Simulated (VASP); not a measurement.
# Se (P4/mmm) in VASP: a series of runs

The runs below take Se through single point, with LDA.

Everything below comes from runs of VASP 6.6.1. Logs are shortened: lines on timing, memory, paths and dates and some standing lists are left out, and cuts for length are marked.

## Step 1: The cell of the first run

It takes space group P4/mmm (No. 123, tetragonal). The conventional cell has a = 2.811 Å, b = 2.811 Å, c = 2.853 Å, α = 90.00°, β = 90.00°, γ = 90.00°. Se (site symmetry 4/mmm) has 6 Se at 2.81 to 2.85 Å within 3.7 Å.

This isn't the form of Se at room conditions, which is trigonal, of chains.

## Step 2: Single point, LDA (strain +0.000 along x and y, +0.015 along z)

INCAR

```
SYSTEM = Se
PREC = Accurate
ENCUT = 520
EDIFF = 1E-6
ISMEAR = 0
SIGMA = 0.15
LREAL = .False.
LASPH = .True.
NELM = 60
ALGO = Normal
ISIF = 2
LWAVE = .False.
LCHARG = .False.
GGA = CA
NBANDS = 9
```

KPOINTS

```
Automatic mesh
0
Gamma
  16 16 16
  0 0 0
```

POSCAR

```
Se
1.0
    2.8105630200      0.0000000000      0.0000000000
    0.0000000000      2.8105630200      0.0000000000
    0.0000000000      0.0000000000      2.8527214653
Se
1
Direct
    0.0000000000      0.0000000000      0.0000000000
```

Potentials or basis: VASP PAW LDA potentials, release 64 (Se).

The run is started by

```bash
cat potpaw_LDA.64/Se/POTCAR > POTCAR
mpirun -np 1 vasp_std > vasp.out
```

OUTCAR:

```text
SYSTEM = Se
   PREC = Accurate
   ENCUT = 520
   EDIFF = 1E-6
   ISMEAR = 0
   LREAL = .False.
   LASPH = .True.
   NELM = 60
   ISIF = 2
   GGA = CA

 ion  position               nearest neighbor table
   1  0.000  0.000  0.000-

  LATTYP: Found a simple tetragonal cell.
 ALAT       =     2.8105630200
 C/A-ratio  =     1.0150000000

  Lattice vectors:

 A1 = (   2.8105630200,   0.0000000000,   0.0000000000)
 A2 = (   0.0000000000,   2.8105630200,   0.0000000000)
 A3 = (   0.0000000000,   0.0000000000,   2.8527214653)

Analysis of symmetry for initial positions (statically):
=====================================================================
 Subroutine PRICEL returns:
 Original cell was already a primitive cell.

 Routine SETGRP: Setting up the symmetry group for a
 simple tetragonal supercell.

 Subroutine GETGRP returns: Found 16 space group operations
 (whereof 16 operations were pure point group operations)
 out of a pool of 16 trial point group operations.

The static configuration has the point symmetry D_4h.

Analysis of symmetry for dynamics (positions and initial velocities):
=====================================================================
 Subroutine PRICEL returns:
 Original cell was already a primitive cell.

 Routine SETGRP: Setting up the symmetry group for a
 simple tetragonal supercell.

 Subroutine GETGRP returns: Found 16 space group operations
 (whereof 16 operations were pure point group operations)
 out of a pool of 16 trial point group operations.

The dynamic configuration has the point symmetry D_4h.

 Subroutine INISYM returns: Found 16 space group operations
 (whereof 16 operations are pure point group operations),
 and found     1 'primitive' translations

----------------------------------------------------------------------------------------

                                     Primitive cell

  volume of cell :      22.5344

  direct lattice vectors                    reciprocal lattice vectors
     2.810563020  0.000000000  0.000000000     0.355800597  0.000000000  0.000000000
     0.000000000  2.810563020  0.000000000     0.000000000  0.355800597  0.000000000
     0.000000000  0.000000000  2.852721465     0.000000000  0.000000000  0.350542460

  length of vectors
     2.810563020  2.810563020  2.852721465     0.355800597  0.355800597  0.350542460

  position of ions in fractional coordinates (direct lattice)
     0.000000000  0.000000000  0.000000000

  ion indices of the primitive-cell ions
   primitive index   ion index
                 1           1

----------------------------------------------------------------------------------------

 KPOINTS: Automatic mesh

Automatic generation of k-mesh.
 Grid dimensions read from file:
 generate k-points for:   16   16   16

 Generating k-lattice:

  Cartesian coordinates                     Fractional coordinates (reciprocal lattice)
     0.022237537  0.000000000  0.000000000     0.062500000  0.000000000  0.000000000
     0.000000000  0.022237537  0.000000000     0.000000000  0.062500000  0.000000000
     0.000000000  0.000000000  0.021908904     0.000000000  0.000000000  0.062500000

  Length of vectors
     0.022237537  0.022237537  0.021908904

  Shift w.r.t. Gamma in fractional coordinates (k-lattice)
     0.000000000  0.000000000  0.000000000

 Subroutine IBZKPT returns following result:
 ===========================================

 Found    405 irreducible k-points:

 Following reciprocal coordinates:
            Coordinates               Weight
  0.000000  0.000000  0.000000      1.000000
  0.062500  0.000000  0.000000      4.000000
  0.125000  0.000000  0.000000      4.000000
  0.187500  0.000000  0.000000      4.000000
  0.250000  0.000000  0.000000      4.000000
  0.312500  0.000000  0.000000      4.000000
[... 16 lines left out ...]
  0.437500  0.125000  0.000000      8.000000
  0.500000  0.125000  0.000000      4.000000
 [... further k-points ...]
   k-points           NKPTS =    405   k-points in BZ     NKDIM =    405   number of bands    NBANDS=      9
   number of dos      NEDOS =    301   number of ions     NIONS =      1
   total plane-waves  NPLWV =  13824
   dimension x,y,z NGX =    24 NGY =   24 NGZ =   24
   dimension x,y,z NGXF=    48 NGYF=   48 NGZF=   48
   ions per type =               1
   NGX,Y,Z   is equivalent  to a cutoff of  14.20, 14.20, 13.99 a.u.
   NGXF,Y,Z  is equivalent  to a cutoff of  28.39, 28.39, 27.97 a.u.
 SYSTEM =  Se
   PREC   = accura    normal or accurate (medium, high low for compatibility)
   ISTART =      0    job   : 0-new  1-cont  2-samecut
   ICHARG =      2    charge: 1-file 2-atom 10-const
   ISPIN  =      1    spin polarized calculation?
   LNONCOLLINEAR =      F non collinear calculations
   LSORBIT =      F    spin-orbit coupling
   LASPH  =      T    aspherical Exc in radial PAW
   ENCUT  =  520.0 eV  38.22 Ry    6.18 a.u.   5.23  5.23  5.30*2*pi/ulx,y,z
   NELM   =     60;   NELMIN=  2; NELMDL= -5     # of ELM steps
   EDIFF  = 0.1E-05   stopping-criterion for ELM
   LREAL  =      F    real-space projection
   EDIFFG = 0.1E-04   stopping-criterion for IOM
   NSW    =      0    number of steps for IOM
   IBRION =     -1    ionic relax: 0-MD 1-quasi-New 2-CG
   NFREE  =      0    steps in history (QN), initial steepest desc. (CG)
   ISIF   =      2    stress and relaxation
   ISYM   =      2    0-nonsym 1-usesym 2-fastsym
   POTIM  = 0.5000    time-step for ionic-motion
   TEBEG  =    0.0;   TEEND  =   0.0 temperature during run
   PSTRESS=    0.0 pullay stress
   NELECT =       6.0000    total number of electrons
   NUPDOWN=      -1.0000    fix difference up-down
   EMIN   =  10.00;   EMAX   =-10.00  energy-range for DOS
   EFERMI =   0.00;   METHOD = LEGACY
   ISMEAR =     0;   SIGMA  =   0.15  broadening in eV -4-tet -1-fermi 0-gaus
   EFERMI_NEDOS =   21; number of points for ismear=-14 and -15
   IALGO  =     38    algorithm
   IMIX   =      4    mixing-type and parameters
     AMIX     =   0.40;   BMIX     =  1.00
     AMIX_MAG =   1.60;   BMIX_MAG =  1.00
  volume/ion in A,a.u.               =      22.53       152.07
  Fermi-wavevector in a.u.,A,eV,Ry     =   1.053198  1.990255 15.091928  1.109225
  Thomas-Fermi vector in A             =   2.188310
   LORBIT       =      0    0 simple, 1 ext, 2 COOP (PROOUT), +10 PAW based schemes
   GGA     = CA    functional components
   LHFCALC =     F    Hartree Fock is set to
   AEXX    =    0.0000 exact exchange contribution
   IVDW    =     0    specifies the selected vdW correction
   LEPSILON=     F    determine dielectric tensor
   LRPA    =     F    only Hartree local field effects (RPA)
 non-spin polarized calculation
 Gauss-broadening in eV      SIGMA  =   0.15
  energy-cutoff  :      520.00
  volume of cell :       22.53
 maximum number of plane-waves:       632
 NGX is ok and might be reduce to    24

 number of electron       5.9999998 magnetization

 Free energy of the ion-electron system (eV)
  ---------------------------------------------------
  ext. energy  EPLUGINS =         0.00000000
  ---------------------------------------------------
  free energy    TOTEN  =        -4.06289270 eV

  energy without entropy =       -4.05701626  energy(sigma->0) =       -4.05995448

 E-fermi :   4.6828     XC(G=0): -10.1725

 val. band max:        4.6823774723   @ k =   0.5000   0.1875   0.1875
 cond. band min:       4.6873510003   @ k =   0.5000   0.5000   0.2500
 fundamental gap:      0.0049735279
 Fermi energy:         4.6828030958

 k-point     1 :       0.0000    0.0000    0.0000
  band No.  band energies     occupation
      1     -11.3050      2.00000
      2       5.8849      0.00000
      3       6.2622      0.00000
      4       6.2622      0.00000
      5      12.2156      0.00000
      6      12.6369      0.00000
      7      12.6626      0.00000
      8      26.8680      0.00000
      9      26.8683      0.00000

 k-point     2 :       0.0625    0.0000    0.0000
  band No.  band energies     occupation
      1     -11.2482      2.00000
      2       5.6257      0.00000
      3       5.9300      0.00000
      4       6.3069      0.00000
      5      12.2866      0.00000
      6      12.7110      0.00000
      7      13.3954      0.00000
      8      25.6527      0.00000
      9      26.0430      0.00000

 k-point     3 :       0.1250    0.0000    0.0000
  band No.  band energies     occupation
      1     -11.0802      2.00000
      2       4.2426      1.99997
      3       6.0620      0.00000
      4       6.4378      0.00000
      5      12.4814      0.00000
      6      12.8923      0.00000
      7      15.1062      0.00000
      8      23.9673      0.00000
      9      24.3770      0.00000

 k-point     4 :       0.1875    0.0000    0.0000
  band No.  band energies     occupation
      1     -10.8090      2.00000
      2       2.6858      2.00000
      3       6.2697      0.00000
      4       6.6437      0.00000
      5      12.7970      0.00000
      6      13.1915      0.00000
      7      17.1195      0.00000
      8      22.3619      0.00000
      9      22.7846      0.00000

 k-point     5 :       0.2500    0.0000    0.0000
  band No.  band energies     occupation
      1     -10.4513      2.00000
      2       1.1838      2.00000
      3       6.5332      0.00000
      4       6.9045      0.00000
      5      13.2205      0.00000
      6      13.6072      0.00000
      7      18.8626      0.00000
      8      20.9259      0.00000
      9      21.3583      0.00000

 k-point     6 :       0.3125    0.0000    0.0000
  band No.  band energies     occupation
      1     -10.0380      2.00000
      2      -0.1559      2.00000
      3       6.8208      0.00000
      4       7.1888      0.00000
      5      13.7158      0.00000
      6      14.1440      0.00000
      7      19.3798      0.00000
      8      19.7142      0.00000
      9      20.1544      0.00000
[... 169 lines left out ...]
 k-point    21 :       0.3125    0.1250    0.0000
  band No.  band energies     occupation
      1      -9.8142      2.00000
      2       0.0583      2.00000
      3       5.3137      0.00000
      4       6.9905      0.00000
      5      13.9172      0.00000
      6      15.5138      0.00000
      7      17.7158      0.00000
      8      19.9266      0.00000
      9      20.8045      0.00000

 k-point    22 :       0.3750    0.1250    0.0000
  band No.  band energies     occupation
      1      -9.4006      2.00000
      2      -1.0296      2.00000
      3       5.6359      0.00000
      4       7.2551      0.00000
      5      14.3458      0.00000
      6      15.2148      0.00000
      7      17.6832      0.00000
      8      19.0051      0.00000
      9      20.1407      0.00000

 k-point    23 :       0.4375    0.1250    0.0000
  band No.  band energies     occupation
      1      -9.0759      2.00000
      2      -1.7637      2.00000
      3       5.8758      0.00000
      4       7.4463      0.00000
      5      14.3643      0.00000
      6      15.2522      0.00000
      7      17.8977      0.00000
      8      18.4168      0.00000
      9      19.3371      0.00000

 k-point    24 :       0.5000    0.1250    0.0000
  band No.  band energies     occupation
      1      -8.9492      2.00000
      2      -2.0276      2.00000
      3       5.9658      0.00000
      4       7.5167      0.00000
      5      14.2580      0.00000
      6      15.4004      0.00000
      7      18.0599      0.00000
      8      18.2137      0.00000
      9      18.9442      0.00000

 [... further k-points ...]

------------------------ aborting loop because EDIFF is reached ----------------------------------------

  FORCE on cell =-STRESS in cart. coord.  units (eV):
  Direction    XX          YY          ZZ          XY          YZ          ZX
  --------------------------------------------------------------------------------------
  -------------------------------------------------------------------------------------
  Total       -0.5695280     -0.5695280     -0.6898686      0.0000000      0.0000000     -0.0000000
  in kB      -40.4929725    -40.4929725    -49.0490845      0.0000000      0.0000000     -0.0000000
  external PRESSURE =     -43.3450098 kB  Pullay stress =       0.0000000 kB

 VOLUME and BASIS-vectors are now :
 -----------------------------------------------------------------------------
  energy-cutoff  :      520.00
  volume of cell :       22.53
      direct lattice vectors                 reciprocal lattice vectors
     2.810563020  0.000000000  0.000000000     0.355800597  0.000000000  0.000000000
     0.000000000  2.810563020  0.000000000     0.000000000  0.355800597  0.000000000
     0.000000000  0.000000000  2.852721465     0.000000000  0.000000000  0.350542460

 POSITION                                       TOTAL-FORCE (eV/Angst)
 -----------------------------------------------------------------------------------
      0.00000      0.00000      0.00000         0.000000      0.000000      0.000000
 -----------------------------------------------------------------------------------
    total drift:                               -0.000000      0.000000      0.000000

  FREE ENERGIE OF THE ION-ELECTRON SYSTEM (eV)
  ---------------------------------------------------
  free  energy   TOTEN  =        -4.0628927016 eV

  energy  without entropy=       -4.0570162560  energy(sigma->0) =       -4.05995448
```

Run time: 13 s. Hardware: 1 thread of Intel Xeon 8481C, shared host; peak memory 0.19 GiB.

What came out:

```yaml
Free_energy: -4.0629 eV
Pressure: -4.3 GPa
Band_gap_on_the_k_mesh: zero (bands 3 and 4 overlap by 6.03 eV)
```

Levels at points of the mesh, in eV from the Fermi level:
| k point | band 1 | band 2 | band 3 | band 4 | band 5 | band 6 | band 7 | band 8 |
| --- | --- | --- | --- | --- | --- | --- | --- | --- |
| (0.00, 0.00, 0.00) | -15.99 | 1.20 | 1.58 | 1.58 | 7.53 | 7.95 | 7.98 | 22.19 |
| (0.50, 0.00, 0.00) | -13.85 | -6.93 | 2.67 | 3.03 | 10.07 | 11.55 | 12.34 | 13.30 |
| (0.50, 0.50, 0.00) | -11.74 | -4.94 | -4.94 | 2.92 | 3.99 | 13.42 | 15.59 | 15.59 |
| (0.00, 0.00, 0.50) | -14.03 | -6.85 | 2.91 | 2.91 | 10.04 | 11.56 | 12.53 | 13.79 |
| (0.50, 0.00, 0.50) | -11.93 | -5.07 | -4.84 | 2.90 | 4.23 | 13.53 | 15.88 | 16.08 |
| (0.50, 0.50, 0.50) | -9.78 | -3.32 | -3.32 | -3.06 | 5.77 | 5.93 | 5.93 | 9.79 |

Caveat: the cell differs from its parent crystal (strain +0.000 along x and y, +0.015 along z); the cell stands under tension.

## Step 3: Single point, LDA (strain +0.030 along x and y, +0.015 along z)

INCAR

```
SYSTEM = Se
PREC     = Accurate       ! precision mode
ENCUT    = 520            ! plane-wave cutoff, eV
EDIFF    = 1E-6           ! SCF threshold, eV
ISMEAR   = 0              ! smearing method
SIGMA    = 0.15           ! smearing width, eV
LREAL    = .FALSE.        ! projectors in reciprocal space
LASPH    = .TRUE.         ! aspherical terms in the spheres
NELM     = 60             ! most SCF steps
ALGO     = Normal         ! electronic algorithm
ISIF     = 2              ! what is computed and relaxed
LWAVE    = .FALSE.        ! write WAVECAR
LCHARG   = .FALSE.        ! write CHGCAR
NBANDS   = 9              ! bands
```

KPOINTS

```
Automatic mesh
0
G
  16 16 16
  0 0 0
```

POSCAR

```
Se
1.0
    2.8948799106      0.0000000000      0.0000000000
    0.0000000000      2.8948799106      0.0000000000
    0.0000000000      0.0000000000      2.8527214653
Se
1
Direct
    0.0000000000      0.0000000000      0.0000000000
```

Potentials or basis: VASP PAW LDA potentials, release 64 (Se).

The run is started by

```bash
cat potpaw_LDA.64/Se/POTCAR > POTCAR
mpirun -np 1 vasp_std > vasp.out
```

Run time: 26 s. Hardware: 1 thread of Intel Xeon 8481C, shared host; peak memory 0.19 GiB.

It converged, with:

```
Free energy            : -4.0108 eV
Pressure               : -7.7 GPa
Band gap on the k mesh : zero (bands 3 and 4 overlap by 5.53 eV)
```

Stress tensor (GPa, compression positive):
```
-7.84  0.00  0.00
 0.00 -7.84  0.00
 0.00  0.00 -7.39
```

Levels at points of the mesh, in eV from the Fermi level:
```
           k point  band 1  band 2  band 3  band 4  band 5  band 6  band 7
(0.00, 0.00, 0.00)  -15.49    1.24    1.24    1.59    7.34    7.88    8.10
(0.50, 0.00, 0.00)  -13.68   -6.38    2.49    2.82   10.01   11.13   12.20
(0.50, 0.50, 0.00)  -11.91   -4.60   -4.60    3.22    3.92   13.17   15.83
(0.00, 0.00, 0.50)  -13.51   -6.45    2.60    2.60   10.08   11.07   12.05
(0.50, 0.00, 0.50)  -11.74   -4.70   -4.47    3.24    3.71   13.07   15.37
(0.50, 0.50, 0.50)   -9.96   -3.17   -2.93   -2.93    6.02    6.02    6.18
```

Caveat: the cell differs from its parent crystal (strain +0.030 along x and y, +0.015 along z); the cell stands under tension.

[end of part 1 of 2]

The gap in the log of VASP goes by the Fermi energy; the results here count the filled bands.